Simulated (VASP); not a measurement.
Set up this calculation in VASP 6.6.1, as the native input.

```yaml
Task: single point
Functional: PBE
Potentials_or_basis: VASP PAW PBE potentials, release 64 (Bi_d, Te)
Cutoff: 520 eV
k_mesh: 14 × 14 × 14
Occupations: gaussian, width 0.15 eV
Spin: no spin polarisation
Dipole_correction: no
Further_INCAR_settings: ALGO = Normal; EDIFF = 1e-06; NBANDS = 18
```

The structure of BiTe lies in POSCAR:

```
BiTe
1.0
   -0.0808750000      3.2350000000      3.2350000000
    3.2350000000     -0.0808750000      3.2350000000
    3.1541250000      3.1541250000      0.0000000000
Bi Te
1 1
Direct
    0.0000000000      0.0000000000      0.0000000000
    0.5000000000      0.5000000000      0.5000000000
```

This cell differs from its parent crystal: strain -0.0500 x Voigt [0, 0, 0, 0, 0, 1].

One way to write it, as run:

INCAR

```
SYSTEM = BiTe
ALGO = Normal
EDIFF = 1E-6
ENCUT = 520
GGA = PE
ISIF = 2
ISMEAR = 0
LASPH = .True.
LCHARG = .True.
LELF = .True.
LREAL = .False.
LVHAR = .True.
LWAVE = .False.
NBANDS = 18
NELM = 80
PREC = Accurate
SIGMA = 0.15
```

KPOINTS

```
k-points
0
Gamma
  14 14 14
  0 0 0
```

Potentials or basis: VASP PAW PBE potentials, release 64 (Bi_d, Te).

Run with:

```bash
$ cat potpaw_PBE.64/Bi_d/POTCAR potpaw_PBE.64/Te/POTCAR > POTCAR
$ mpirun -np 1 vasp_std > vasp.out
```

Results of the run:

```
Pressure               : 0.7 GPa
Band gap on the k mesh : zero (an odd number of electrons rules out a gap without spin polarisation)
```

Caveat: the cell differs from its parent crystal (strain -0.0500 x Voigt [0, 0, 0, 0, 0, 1]); spin-orbit coupling is left out, which moves the levels of the heavy elements; an odd number of electrons without spin polarisation forces a metal; a magnetic or distorted state may lie lower.

Wall time 3.6 min on 1 thread of Intel(R) Xeon(R) 6975P-C (Granite Rapids), with other jobs on the host, peak memory 0.61 GiB.
